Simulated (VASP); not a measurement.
Wanted: the native input for a VASP 6.6.1 run.

- Task: relaxation of cell and atoms
- Functional: PBE
- Potentials or basis: VASP PAW PBE potentials, release 64 (Be, Br)
- Cutoff: 600 eV
- k mesh: 5 × 5 × 5
- Occupations: fermi-dirac, width 0.005 eV
- Spin: no spin polarisation
- Dipole correction: no
- Further INCAR settings: ALGO = Normal; EDIFF = 1e-07; IBRION = 2; EDIFFG = -0.01; NSW = 60; ISIF = 3

The structure of BeBr lies in POSCAR:

```
BeBr
1.0
    3.4884240000      0.0000000000      0.0000000000
    0.0000000000      3.4884240000      0.0000000000
    0.0000000000      0.0000000000      3.4884240000
Be Br
1 1
Direct
    0.0000000000      0.0000000000      0.0000000000
    0.5000000000      0.5000000000      0.5000000000
```

These files were run (other wordings do the same):

INCAR

```
PREC     = Accurate       # precision mode
ENCUT    = 600            # plane-wave cutoff, eV
EDIFF    = 1E-7           # SCF threshold, eV
ISMEAR   = -1             # smearing method
SIGMA    = 0.005          # smearing width, eV
LREAL    = False          # projectors in reciprocal space
LASPH    = True           # aspherical terms in the spheres
NELM     = 120            # most SCF steps
ALGO     = Normal         # electronic algorithm
ISIF     = 3              # what is computed and relaxed
LWAVE    = False          # write WAVECAR
LCHARG   = False          # write CHGCAR
GGA      = PE             # functional
IBRION   = 2              # ionic algorithm
NSW      = 60             # ionic steps
EDIFFG   = -0.01          # ionic threshold
GGA_COMPAT= False        
NELMIN   = 4
```

KPOINTS

```
Automatic mesh
0
Gamma
  5 5 5
```

Potentials or basis: VASP PAW PBE potentials, release 64 (Be, Br).

Launch:

```bash
$ cat potpaw_PBE.64/Be/POTCAR potpaw_PBE.64/Br/POTCAR > POTCAR
$ mpirun -np 1 vasp_std > vasp.out
```

Results of the run:

```yaml
Relaxed_volume: 16.88 Å³/atom
Relaxed_cell: a = 3.232 Å, b = 3.232 Å, c = 3.232 Å, α = 90.00°, β = 90.00°, γ = 90.00°
Space_group_after_relaxing_to_0.1_Å: Pm-3m (No. 221)
Energy_gained_by_relaxing: 79.7 meV/atom
Ionic_steps: 6
Pressure_after_relaxing: -0.1 GPa
Band_gap_on_the_k_mesh: zero (an odd number of electrons rules out a gap without spin polarisation)
```

Caveat: the k points lie up to 0.39 Å⁻¹ apart in the final cell, too coarse for converged energies and pressures of a metal; the volume moved by over 15 % at a fixed basis, so the end points are rough; an odd number of electrons without spin polarisation forces a metal; a magnetic or distorted state may lie lower.

Wall time 25 s on 1 thread of Intel Xeon 8481C, on a shared host, peak memory 0.16 GiB.
